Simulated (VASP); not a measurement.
# Pt (P6_3/mmc) in VASP: single point with r2SCAN

Aim: the single point of Pt with r2SCAN.

All numbers are computed with VASP 6.6.1; they aren't measurements. Logs are shortened: lines on timing, memory, paths and dates and some standing lists are left out, and cuts for length are marked.

### 1 The cell of the first run

Symmetry: P6_3/mmc, No. 194, hexagonal system. Conventional cell: a = 2.974 Å, b = 2.974 Å, c = 4.130 Å, α = 90.00°, β = 90.00°, γ = 120.00°. Pt (site symmetry -6m2) has 12 Pt at 2.69 to 2.97 Å within 3.5 Å.

This isn't the form of Pt at room conditions, which is fcc.

### 2 Single point, r2SCAN

Contents of POSCAR:

```
Pt
1.0
    2.9738368851      0.0000000000      0.0000000000
   -1.4869184426      2.5754182892      0.0000000000
    0.0000000000      0.0000000000      4.1297358916
Pt
2
Direct
    0.6666666667      0.3333333333      0.7500000000
    0.3333333333      0.6666666667      0.2500000000
```

Contents of INCAR.step1:

```
PREC     = Accurate       # precision mode
ENCUT    = 630            # plane-wave cutoff, eV
ISMEAR   = 0              # smearing method
SIGMA    = 0.15           # smearing width, eV
LREAL    = False          # projectors in reciprocal space
LASPH    = True           # aspherical terms in the spheres
NELM     = 120            # most SCF steps
NBANDS   = 25             # bands
GGA      = PE             # functional
ALGO     = Normal         # electronic algorithm
EDIFF    = 1E-5           # SCF threshold, eV
LWAVE    = True           # write WAVECAR
LCHARG   = False          # write CHGCAR
GGA_COMPAT= False
```

Contents of INCAR.step2:

```
PREC     = Accurate       # precision mode
ENCUT    = 630            # plane-wave cutoff, eV
EDIFF    = 1E-6           # SCF threshold, eV
ISMEAR   = 0              # smearing method
SIGMA    = 0.15           # smearing width, eV
LREAL    = False          # projectors in reciprocal space
LASPH    = True           # aspherical terms in the spheres
NELM     = 120            # most SCF steps
ALGO     = Normal         # electronic algorithm
ISIF     = 2              # what is computed and relaxed
LWAVE    = False          # write WAVECAR
LCHARG   = True           # write CHGCAR
METAGGA  = R2SCAN         # meta-GGA
LMIXTAU  = True         
LELF     = True           # ELF
LVHAR    = True         
NBANDS   = 25             # bands
ISTART   = 1            
GGA_COMPAT= False
```

Contents of KPOINTS:

```
Automatic mesh
0
Gamma
  24 24 12
```

Potentials or basis: VASP PAW PBE potentials, release 64 (Pt_sv_GW).

Command:

```
cat potpaw_PBE.64/Pt_sv_GW/POTCAR > POTCAR
cp INCAR.step1 INCAR
mpirun -np 1 vasp_std > vasp.out
cp INCAR.step2 INCAR
mpirun -np 1 vasp_std > vasp.out
```

OUTCAR:

```text
PREC = Accurate
   ENCUT = 630
   EDIFF = 1E-6
   ISMEAR = 0
   LREAL = False
   LASPH = True
   NELM = 120
   ISIF = 2
   METAGGA = R2SCAN
   ISTART = 1

 ion  position               nearest neighbor table
   1  0.667  0.333  0.750-   2 2.69   2 2.69   2 2.69   2 2.69   2 2.69   2 2.69
   2  0.333  0.667  0.250-   1 2.69   1 2.69   1 2.69   1 2.69   1 2.69   1 2.69

  LATTYP: Found a hexagonal cell.
 ALAT       =     2.9738368851
 C/A-ratio  =     1.3886894444

  Lattice vectors:

 A1 = (   2.9738368851,   0.0000000000,   0.0000000000)
 A2 = (  -1.4869184426,   2.5754182892,   0.0000000000)
 A3 = (   0.0000000000,   0.0000000000,   4.1297358916)

Analysis of symmetry for initial positions (statically):
=====================================================================
 Subroutine PRICEL returns:
 Original cell was already a primitive cell.

 Routine SETGRP: Setting up the symmetry group for a
 hexagonal supercell.

 Subroutine GETGRP returns: Found 24 space group operations
 (whereof 12 operations were pure point group operations)
 out of a pool of 24 trial point group operations.

The static configuration has the point symmetry D_3d.
 The point group associated with its full space group is D_6h.

Analysis of symmetry for dynamics (positions and initial velocities):
=====================================================================
 Subroutine PRICEL returns:
 Original cell was already a primitive cell.

 Routine SETGRP: Setting up the symmetry group for a
 hexagonal supercell.

 Subroutine GETGRP returns: Found 24 space group operations
 (whereof 12 operations were pure point group operations)
 out of a pool of 24 trial point group operations.

The dynamic configuration has the point symmetry D_3d.
 The point group associated with its full space group is D_6h.

 Subroutine INISYM returns: Found 24 space group operations
 (whereof 12 operations are pure point group operations),
 and found     1 'primitive' translations

----------------------------------------------------------------------------------------

                                     Primitive cell

  volume of cell :      31.6291

  direct lattice vectors                    reciprocal lattice vectors
     2.973836885  0.000000000  0.000000000     0.336265921  0.194143220  0.000000000
    -1.486918443  2.575418289  0.000000000     0.000000000  0.388286440  0.000000000
     0.000000000  0.000000000  4.129735892     0.000000000  0.000000000  0.242146236

  length of vectors
     2.973836885  2.973836885  4.129735892     0.388286440  0.388286440  0.242146236

  position of ions in fractional coordinates (direct lattice)
     0.666666667  0.333333333  0.750000000
     0.333333333  0.666666667  0.250000000

  ion indices of the primitive-cell ions
   primitive index   ion index
                 1           1
                 2           2

----------------------------------------------------------------------------------------

 KPOINTS: Automatic mesh

Automatic generation of k-mesh.
 Grid dimensions read from file:
 generate k-points for:   24   24   12

 Generating k-lattice:

  Cartesian coordinates                     Fractional coordinates (reciprocal lattice)
     0.014011080  0.008089301  0.000000000     0.041666667 -0.000000000  0.000000000
     0.000000000  0.016178602  0.000000000     0.000000000  0.041666667  0.000000000
     0.000000000  0.000000000  0.020178853     0.000000000  0.000000000  0.083333333

  Length of vectors
     0.016178602  0.016178602  0.020178853

  Shift w.r.t. Gamma in fractional coordinates (k-lattice)
     0.000000000  0.000000000  0.000000000

 Subroutine IBZKPT returns following result:
 ===========================================

 Found    427 irreducible k-points:

 Following reciprocal coordinates:
            Coordinates               Weight
  0.000000  0.000000  0.000000      1.000000
  0.041667 -0.000000  0.000000      6.000000
  0.083333  0.000000  0.000000      6.000000
  0.125000 -0.000000  0.000000      6.000000
  0.166667  0.000000  0.000000      6.000000
  0.208333 -0.000000  0.000000      6.000000
[... 16 lines left out ...]
  0.416667  0.041667  0.000000     12.000000
  0.458333  0.041667  0.000000     12.000000
 [... further k-points ...]
   k-points           NKPTS =    427   k-points in BZ     NKDIM =    427   number of bands    NBANDS=     25
   number of dos      NEDOS =    301   number of ions     NIONS =      2
   total plane-waves  NPLWV =  20736
   dimension x,y,z NGX =    24 NGY =   24 NGZ =   36
   dimension x,y,z NGXF=    48 NGYF=   48 NGZF=   72
   ions per type =               2
   NGX,Y,Z   is equivalent  to a cutoff of  13.42, 13.42, 14.49 a.u.
   NGXF,Y,Z  is equivalent  to a cutoff of  26.83, 26.83, 28.98 a.u.
 SYSTEM =  unknown system
   PREC   = accura    normal or accurate (medium, high low for compatibility)
   ISTART =      1    job   : 0-new  1-cont  2-samecut
   ICHARG =      0    charge: 1-file 2-atom 10-const
   ISPIN  =      1    spin polarized calculation?
   LNONCOLLINEAR =      F non collinear calculations
   LSORBIT =      F    spin-orbit coupling
   LASPH  =      T    aspherical Exc in radial PAW
   ENCUT  =  630.0 eV  46.30 Ry    6.80 a.u.   6.09  6.09  8.45*2*pi/ulx,y,z
   NELM   =    120;   NELMIN=  2; NELMDL=  0     # of ELM steps
   EDIFF  = 0.1E-05   stopping-criterion for ELM
   LREAL  =      F    real-space projection
   EDIFFG = 0.1E-04   stopping-criterion for IOM
   NSW    =      0    number of steps for IOM
   IBRION =     -1    ionic relax: 0-MD 1-quasi-New 2-CG
   NFREE  =      0    steps in history (QN), initial steepest desc. (CG)
   ISIF   =      2    stress and relaxation
   ISYM   =      2    0-nonsym 1-usesym 2-fastsym
   POTIM  = 0.5000    time-step for ionic-motion
   TEBEG  =    0.0;   TEEND  =   0.0 temperature during run
   PSTRESS=    0.0 pullay stress
   NELECT =      36.0000    total number of electrons
   NUPDOWN=      -1.0000    fix difference up-down
   EMIN   =  10.00;   EMAX   =-10.00  energy-range for DOS
   EFERMI =   0.00;   METHOD = LEGACY
   ISMEAR =     0;   SIGMA  =   0.15  broadening in eV -4-tet -1-fermi 0-gaus
   EFERMI_NEDOS =   21; number of points for ismear=-14 and -15
   IALGO  =     38    algorithm
   IMIX   =      4    mixing-type and parameters
     AMIX     =   0.40;   BMIX     =  1.00
     AMIX_MAG =   1.60;   BMIX_MAG =  1.00
  volume/ion in A,a.u.               =      15.81       106.72
  Fermi-wavevector in a.u.,A,eV,Ry     =   1.709280  3.230071 39.751310  2.921639
  Thomas-Fermi vector in A             =   2.787793
   LORBIT       =      0    0 simple, 1 ext, 2 COOP (PROOUT), +10 PAW based schemes
   METAGGA = R2SCAN    functional components
   LHFCALC =     F    Hartree Fock is set to
   AEXX    =    0.0000 exact exchange contribution
   IVDW    =     0    specifies the selected vdW correction
   LEPSILON=     F    determine dielectric tensor
   LRPA    =     F    only Hartree local field effects (RPA)
 non-spin polarized calculation
 Gauss-broadening in eV      SIGMA  =   0.15
  energy-cutoff  :      630.00
  volume of cell :       31.63
 maximum number of plane-waves:      1155
   NGX = 13   NGY = 13   NGZ = 17

 number of electron      36.0000001 magnetization

 Free energy of the ion-electron system (eV)
  ---------------------------------------------------
  ext. energy  EPLUGINS =         0.00000000
  ---------------------------------------------------
  free energy    TOTEN  =      -102.48881009 eV

  energy without entropy =     -102.45993054  energy(sigma->0) =     -102.47437031

 E-fermi :   9.6746     XC(G=0): -14.8577

 val. band max:        9.6741690140   @ k =   0.0833   0.0833   0.0833
 cond. band min:       9.6896533022   @ k =   0.0833   0.0833   0.2500
 fundamental gap:      0.0154842882
 Fermi energy:         9.6746073988

 k-point     1 :       0.0000    0.0000    0.0000
  band No.  band energies     occupation
      1     -90.8220      2.00000
      2     -90.7623      2.00000
      3     -44.8502      2.00000
      4     -44.3173      2.00000
      5     -44.3173      2.00000
      6     -44.2318      2.00000
[... 17 lines left out ...]
     24      28.4779      0.00000
     25      28.6061      0.00000

 k-point     2 :       0.0417   -0.0000    0.0000
  band No.  band energies     occupation
      1     -90.8217      2.00000
      2     -90.7625      2.00000
      3     -44.8475      2.00000
      4     -44.3200      2.00000
      5     -44.3187      2.00000
      6     -44.2339      2.00000
[... 17 lines left out ...]
     24      28.1665      0.00000
     25      28.8226      0.00000

 k-point     3 :       0.0833    0.0000    0.0000
  band No.  band energies     occupation
      1     -90.8207      2.00000
      2     -90.7627      2.00000
      3     -44.8397      2.00000
      4     -44.3280      2.00000
      5     -44.3229      2.00000
      6     -44.2401      2.00000
[... 17 lines left out ...]
     24      27.4100      0.00000
     25      29.0907      0.00000

 k-point     4 :       0.1250   -0.0000    0.0000
  band No.  band energies     occupation
      1     -90.8189      2.00000
      2     -90.7632      2.00000
      3     -44.8268      2.00000
      4     -44.3406      2.00000
      5     -44.3296      2.00000
      6     -44.2502      2.00000
[... 17 lines left out ...]
     24      26.4511      0.00000
     25      29.3899      0.00000
[... 477 lines left out ...]
 k-point    22 :       0.3750    0.0417    0.0000
  band No.  band energies     occupation
      1     -90.7978      2.00000
      2     -90.7713      2.00000
      3     -44.6623      2.00000
      4     -44.4628      2.00000
      5     -44.3891      2.00000
      6     -44.3880      2.00000
[... 17 lines left out ...]
     24      23.4108      0.00000
     25      25.3020      0.00000

 k-point    23 :       0.4167    0.0417    0.0000
  band No.  band energies     occupation
      1     -90.7952      2.00000
      2     -90.7727      2.00000
      3     -44.6393      2.00000
      4     -44.4738      2.00000
      5     -44.4087      2.00000
      6     -44.3929      2.00000
[... 17 lines left out ...]
     24      22.3618      0.00000
     25      25.0114      0.00000

 k-point    24 :       0.4583    0.0417    0.0000
  band No.  band energies     occupation
      1     -90.7937      2.00000
      2     -90.7737      2.00000
      3     -44.6256      2.00000
      4     -44.4796      2.00000
      5     -44.4212      2.00000
      6     -44.3947      2.00000
[... 17 lines left out ...]
     24      21.7243      0.00000
     25      24.8436      0.00000

 [... further k-points ...]

------------------------ aborting loop because EDIFF is reached ----------------------------------------

  FORCE on cell =-STRESS in cart. coord.  units (eV):
  Direction    XX          YY          ZZ          XY          YZ          ZX
  --------------------------------------------------------------------------------------
  -------------------------------------------------------------------------------------
  Total       -0.6354016     -0.6354016      0.7572897      0.0000000      0.0000000      0.0000000
  in kB      -32.1863467    -32.1863467     38.3606039      0.0000000      0.0000000      0.0000000
  external PRESSURE =      -8.6706965 kB  Pullay stress =       0.0000000 kB

 VOLUME and BASIS-vectors are now :
 -----------------------------------------------------------------------------
  energy-cutoff  :      630.00
  volume of cell :       31.63
      direct lattice vectors                 reciprocal lattice vectors
     2.973836885  0.000000000  0.000000000     0.336265921  0.194143220  0.000000000
    -1.486918443  2.575418289  0.000000000     0.000000000  0.388286440  0.000000000
     0.000000000  0.000000000  4.129735892     0.000000000  0.000000000  0.242146236

 POSITION                                       TOTAL-FORCE (eV/Angst)
 -----------------------------------------------------------------------------------
      1.48692      0.85847      3.09730         0.000000      0.000000      0.000000
     -0.00000      1.71695      1.03243        -0.000000     -0.000000      0.000000
 -----------------------------------------------------------------------------------
    total drift:                               -0.000000      0.000000     -0.000000

  FREE ENERGIE OF THE ION-ELECTRON SYSTEM (eV)
  ---------------------------------------------------
  free  energy   TOTEN  =      -102.4888100869 eV

  energy  without entropy=     -102.4599305376  energy(sigma->0) =     -102.47437031
```

Wall time 6.7 min (1 thread of Intel Xeon 6975P-C (Granite Rapids), shared host); peak memory 0.46 GiB.

What came out:

| Property | Result |
| --- | --- |
| Free energy | -102.4888 eV |
| Pressure | -0.9 GPa |
| Band gap on the k mesh | zero (bands 18 and 19 overlap by 1.46 eV) |

Levels at points of the mesh, in eV from the Fermi level:
```
           k point  band 16  band 17  band 18  band 19  band 20  band 21
(0.00, 0.00, 0.00)    -2.83    -2.42    -0.29    -0.29     1.53     8.13
(0.50, 0.00, 0.00)    -0.87    -0.18     0.72     1.52     2.64     9.36
(0.00, 0.00, 0.50)    -3.39    -0.70    -0.70    -0.70    -0.70    14.61
(0.50, 0.00, 0.50)    -1.05    -0.38    -0.38     1.57     1.57     6.44
```

Caveat: the stress differs along the axes, from -3 to 4 GPa; the PAW data sets were made with another functional, which shifts forces and pressure a little; spin-orbit coupling is left out, which moves the levels of the heavy elements.
